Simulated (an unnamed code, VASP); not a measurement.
Ti3WN4 in VASP and in the unnamed code

```
CELL_PARAMETERS angstrom
3.10209 0.00000 0.00000
-1.55105 2.68649 0.00000
0.00000 0.00000 12.15076
ATOMIC_POSITIONS crystal
Ti 0.33333 0.66667 0.75000
Ti 0.33333 0.66667 0.25000
Ti 0.33333 0.66667 0.50000
W 0.33333 0.66667 0.00000
N 0.00000 0.00000 0.62500
N 0.00000 0.00000 0.87500
N 0.00000 0.00000 0.12500
N 0.00000 0.00000 0.37500
```

Alike in both runs: task single point; functional PBE; k mesh 6 × 6 × 2; occupations gaussian, width 0.1 eV; collinear spin.

```csv
,VASP,unnamed code
version,VASP 6.6.1,unnamed code
potentials or method,"VASP PAW PBE potentials, release 64 (Ti_sv, W_sv, N)","scalar-relativistic, plane waves, PAW"
plane-wave cutoff (eV),600,420
valence electrons in the cell,70,70
```

```tsv
	VASP	unnamed code	unnamed code less VASP
gap on the k mesh at the Fermi level (eV)	none	none	-
rms of the force components (eV/Å)	0.527	0.531	+0.0043
net moment per atom (μB)	0.24	0.24	0.000
size of the moment on the site where the two differ most (μB)	0.67	0.57	-0.097
```

Site moments also hang on the region over which each program counts them. Atom by atom the forces differ by 0.006 eV/Å (rms over components). A gap of «none» marks a metal or a gap that the smearing closes.

The k mesh is coarse, so the values compare programs but aren't converged. Neither program's run includes spin-orbit coupling.

Time and hardware:

- unnamed code: 30 s of wall time on 1 thread of an Arm Neoverse V1, started by `dft run input.yaml --threads 1 --pin off --max-ram 2560MiB --backend cpu --events-out ev --progress --plain --runs-dir out`.

Each run was timed once on a host shared with other jobs, which can slow it. A time includes anything else that the run computed. The unnamed code was a development build.
